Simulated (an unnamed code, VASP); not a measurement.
One calculation of Cs, two programs

```
Cs
1.0
     0.00000    3.87697    3.87697
     3.87697    0.00000    3.87697
     3.87697    3.87697    0.00000
Cs
1
Direct
  0.00000 0.00000 0.00000
```

Alike in both runs: task relaxation of cell and atoms; functional PBE; k mesh 9 × 9 × 9; occupations fermi-dirac, width 0.08 eV; no spin polarisation.

```csv
,VASP,unnamed code
version,VASP 6.6.1,unnamed code
potentials or method,"VASP PAW PBE potentials, release 64 (Cs_sv)","PAW with the unnamed code's default frozen-core files, scalar-relativistic"
plane-wave cutoff (eV),600,420
valence electrons in the cell,9,9
```

|  | VASP | unnamed code | unnamed code less VASP |
| --- | --- | --- | --- |
| relaxed volume (Å³/atom) | 116.55 | 116.55 | 0.000 |
| relaxed length of the cell vector where the two differ most in proportion (Å) | 5.483 | 5.483 | 0.0000 |

Spin-orbit coupling is off throughout. Noted on VASP's run: the relaxation stopped at its first step, so nothing moved.

How long it took:

|  | VASP | unnamed code |
| --- | --- | --- |
| wall time | not given | 3.2 s |
| run on | 1 core | 1 thread |
| processor | Intel Xeon 6975P-C (Granite Rapids) | Intel Xeon 6975P-C (Granite Rapids) |
| launch command | `mpirun -np 1 vasp_std > vasp.out` | `dft run input.yaml --threads 1 --pin off --max-ram 3584MiB --backend cpu --events-out ev --progress --plain --runs-dir out` |

Each time is that of a single run on a shared host, so it is rough. The unnamed code's time covers its whole relaxation, of 2 steps. The unnamed code was a development build.
